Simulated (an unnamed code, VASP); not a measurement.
Two plane-wave programs on GaN

POSCAR

```
GaN
1.0
    3.1889304035      0.0000000000      0.0000000000
   -1.5944652018      2.7616947404      0.0000000000
    0.0000000000      0.0000000000      5.1923572500
Ga N
2 2
Direct
    0.6666666700      0.3333333300      0.4990837100
    0.3333333300      0.6666666700      0.9990837100
    0.6666666700      0.3333333300      0.8759162900
    0.3333333300      0.6666666700      0.3759162900
```

The input INCAR.step1:

```
ALGO = Normal ; EDIFF = 1E-4
ENCUT = 600 ; GGA = PE
ISMEAR = 0 ; LASPH = True
LCHARG = False ; LREAL = False
LWAVE = True ; NELM = 80
PREC = Accurate ; SIGMA = 0.02
```

The input INCAR.step2:

```
ALGO = Normal ; EDIFF = 1E-7
EDIFFG = -0.005 ; ENCUT = 600
IBRION = 2 ; ISIF = 3
ISMEAR = 0 ; ISTART = 1
LASPH = True ; LCHARG = False
LMIXTAU = True ; LREAL = False
LWAVE = False ; METAGGA = R2SCAN
NELM = 80 ; NSW = 100
PREC = Accurate ; SIGMA = 0.02
```

File KPOINTS:

```
k-points
0
Gamma
  12 12 6
```

Input for the unnamed code:

```yaml
crystal:
  lattice:
    - [3.1889304035, 0.0, 0.0]
    - [-1.5944652018, 2.7616947404, 0.0]
    - [0.0, 0.0, 5.19235725]
  atoms:
    - { symbol: Ga, position: [0.66666667, 0.33333333, 0.49908371] }
    - { symbol: Ga, position: [0.33333333, 0.66666667, 0.99908371] }
    - { symbol: "N", position: [0.66666667, 0.33333333, 0.87591629] }
    - { symbol: "N", position: [0.33333333, 0.66666667, 0.37591629] }
basis:
  ecutwfc: 500
kpoints:
  mp_grid: { grid: [12, 12, 6] }
hamiltonian:
  xc: r2scan
scf:
  occupations: { method: gaussian, width: 0.02 }
output:
  forces: true
  stress: true
  eigenvalues: true
relax:
  adjacent_minimum: "off"
  f_tol: 0.005
  max_steps: 80
  cell: { stress_tol: 0.05 }
```

Alike in both runs: task relaxation of cell and atoms; functional r2SCAN; k mesh 12 × 12 × 6; occupations gaussian, width 0.02 eV; no spin polarisation.

|  | VASP | unnamed code |
| --- | --- | --- |
| version | VASP 6.6.1 | unnamed code |
| potentials or method | VASP PAW PBE potentials, release 64 (Ga_d, N) | scalar-relativistic, plane waves, PAW |
| plane-wave cutoff (eV) | 600 | 500 |
| valence electrons in the cell | 36 | 36 |

The unnamed code gave:

| Quantity | Value |
| --- | --- |
| gap on the k mesh at the Fermi level, each at its own relaxed structure (eV) | 2.35 |
| relaxed volume (Å³/atom) | 11.37 |
| relaxed length of the cell vector where the two differ most in proportion (Å) | 3.183 |

Task: What did VASP give for the same quantities?

Result: gap on the k mesh at the Fermi level, each at its own relaxed structure (eV): 2.31; relaxed volume (Å³/atom): 11.43; relaxed length of the cell vector where the two differ most in proportion (Å): 3.189.

VASP's potentials were made for PBE, not for r2SCAN.

Run times:

|  | unnamed code | VASP |
| --- | --- | --- |
| wall time | 76 s | not given |
| run on | 1 thread | 1 core |
| processor | virtual AMD Turin (Zen 5) | AMD EPYC 7R13 (Zen 3) |
| launch command | `dft run input.yaml --threads 1 --pin off --max-ram 2560MiB --backend cpu --events-out ev --progress --plain --runs-dir out` | `mpirun -np 1 vasp_std > vasp.out` |

Each run was timed once on a host shared with other jobs, which can slow it. The unnamed code's time covers its whole relaxation, of 4 steps. The unnamed code was a development build.
